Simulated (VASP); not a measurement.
Be3Se2O:

```xyz
6
Lattice="4.1173 0.0000 0.0000 0.0000 4.1173 0.0000 0.0000 0.0000 5.8634" Properties=species:S:1:pos:R:3 pbc="T T T"
Be    2.0587    2.0587    0.0000
Be    0.0000    0.0000    0.0000
Be    2.0587    2.0587    2.9317
Se    0.0000    2.0587    1.5709
Se    2.0587    0.0000    4.2925
O     0.0000    0.0000    2.9317
```

The cell was generated, and may not be a known phase.

```yaml
Program: VASP 6.6.1
Task: relaxation of cell and atoms
Functional: PBE
Potentials_or_basis: VASP PAW PBE potentials, release 64 (Be, Se, O)
Cutoff: 600 eV
k_mesh: 3 × 3 × 2
Occupations: gaussian, width 0.15 eV
Spin: no spin polarisation
```

At the start: pressure -9.7 GPa; volume 16.57 Å³/atom.

Q: How do energy, volume and symmetry change on relaxing?

A: Over 20 steps the energy falls by 338.6 meV/atom and the volume is 13.44 Å³/atom (-18.9 %); space group P-4m2 (No. 115, to 0.1 Å) before and after.

The path:
| step | energy change (eV) | largest force (eV/Å) | pressure (GPa) | volume (Å³) |
| --- | --- | --- | --- | --- |
| 1 | 0.0000 | 1.7460 | -9.68 | 99.40 |
| 2 | -0.8788 | 1.7284 | -2.48 | 85.68 |
| 3 | -1.0015 | 1.4900 | 3.63 | 79.57 |
| 4 | -1.2260 | 0.4763 | 3.27 | 80.17 |
| 5 | -1.2589 | 0.1229 | 3.41 | 80.50 |
| 6 | -1.2976 | 0.0122 | -0.94 | 84.66 |
| 7 | -1.2986 | 0.0053 | -0.39 | 84.06 |
| 8 | -1.3166 | 0.0236 | -0.55 | 84.23 |
| 9 | -1.4039 | 0.0553 | -1.08 | 84.63 |
| 10 | -1.6487 | 0.0638 | -2.40 | 85.07 |
| 11 | -1.9881 | 0.0409 | -3.44 | 84.30 |
| 12 | -1.9825 | 0.0126 | -3.66 | 84.48 |
| 13 | -1.9922 | 0.0239 | -3.33 | 84.10 |
| 14 | -2.0057 | 0.0589 | -2.48 | 83.25 |
| 15 | -1.9929 | 0.1179 | -0.49 | 81.47 |
| 16 | -2.0081 | 0.0767 | -2.04 | 82.84 |
| 17 | -2.0135 | 0.0623 | -1.81 | 82.53 |
| 18 | -2.0257 | 0.0188 | -1.05 | 81.61 |
| 19 | -2.0284 | 0.0415 | 0.74 | 79.76 |
| 20 | -2.0313 | 0.0217 | -0.15 | 80.62 |

Final structure:
```cif
data_structure
_symmetry_space_group_name_H-M 'P 1'
_symmetry_Int_Tables_number 1
_cell_length_a 4.3978
_cell_length_b 4.3978
_cell_length_c 4.1683
_cell_angle_alpha 90.000
_cell_angle_beta 90.000
_cell_angle_gamma 90.000
_cell_volume 80.62
loop_
_atom_site_label
_atom_site_type_symbol
_atom_site_fract_x
_atom_site_fract_y
_atom_site_fract_z
_atom_site_occupancy
Be1 Be 0.50000 0.50000 0.00000 1
Be2 Be 0.00000 0.00000 0.00000 1
Be3 Be 0.50000 0.50000 0.50000 1
Se1 Se 0.00000 0.50000 0.22037 1
Se2 Se 0.50000 0.00000 0.77963 1
O1 O 0.00000 0.00000 0.50000 1
```

Caveat: the k points lie up to 0.75 Å⁻¹ apart in the final cell, too coarse for converged energies and pressures of a metal; the volume moved by over 15 % at a fixed basis, so the end points are rough.

The PBE cell relaxation behind this (6 atoms in its input) took 4 min of wall time on one MPI rank of Intel Xeon (Emerald Rapids). The command was `mpirun -np 1 vasp_std > vasp.out`. The host was shared with other jobs.
